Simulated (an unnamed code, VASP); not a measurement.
# NaF: VASP beside the unnamed code

INCAR

```
SYSTEM = NaF
PREC = Accurate
ENCUT = 600
EDIFF = 1E-6
ISMEAR = -1
SIGMA = 0.05
LREAL = .False.
LASPH = .True.
NELM = 80
ALGO = Normal
ISIF = 3
LWAVE = .False.
LCHARG = .False.
GGA = PE
IBRION = 2
NSW = 100
EDIFFG = -0.005
```

Contents of KPOINTS:

```
regular mesh
0
Gamma
  16 16 16
  0 0 0
```

The input POSCAR:

```
NaF
1.0
    0.0000000000      2.2322827293      2.2322827293
    2.2322827293      0.0000000000      2.2322827293
    2.2322827293      2.2322827293      0.0000000000
Na F
1 1
Direct
    0.0000000000      0.0000000000      0.0000000000
    0.5000000000      0.5000000000      0.5000000000
```

Input for the unnamed code:

```yaml
crystal:
  lattice:
    - [0.0, 2.2322827293, 2.2322827293]
    - [2.2322827293, 0.0, 2.2322827293]
    - [2.2322827293, 2.2322827293, 0.0]
  atoms:
    - { symbol: Na, position: [0.0, 0.0, 0.0] }
    - { symbol: F, position: [0.5, 0.5, 0.5] }
kpoints:
  mp_grid: { grid: [16, 16, 16] }
scf:
  occupations: { method: fermi_dirac, width: 0.05 }
hamiltonian:
  xc: pbe
  pseudopotentials: { kind: paw }
output:
  forces: true
  stress: true
relax:
  f_tol: 0.005
  max_steps: 80
  cell: {}
```

Alike in both runs: task relaxation of cell and atoms; functional PBE; k mesh 16 × 16 × 16; occupations fermi-dirac, width 0.05 eV; no spin polarisation.

|  | VASP | unnamed code |
| --- | --- | --- |
| version | VASP 6.6.1 | unnamed code |
| potentials or method | VASP PAW PBE potentials, release 64 (Na_pv, F) | PAW with the unnamed code's default frozen-core files, scalar-relativistic |
| plane-wave cutoff (eV) | 600 | 420 |
| valence electrons in the cell | 14 | 16 |

```csv
,VASP,unnamed code,unnamed code less VASP
relaxed volume (Å³/atom),12.99,12.99,-0.005
relaxed length of the cell vector where the two differ most in proportion (Å),3.325,3.324,-0.0004
```

VASP's potentials hold 14 valence electrons a cell and the unnamed code's 16, so a difference there can come from the potentials and not from the codes.

Noted on VASP's run: the volume moved by over 15 %.
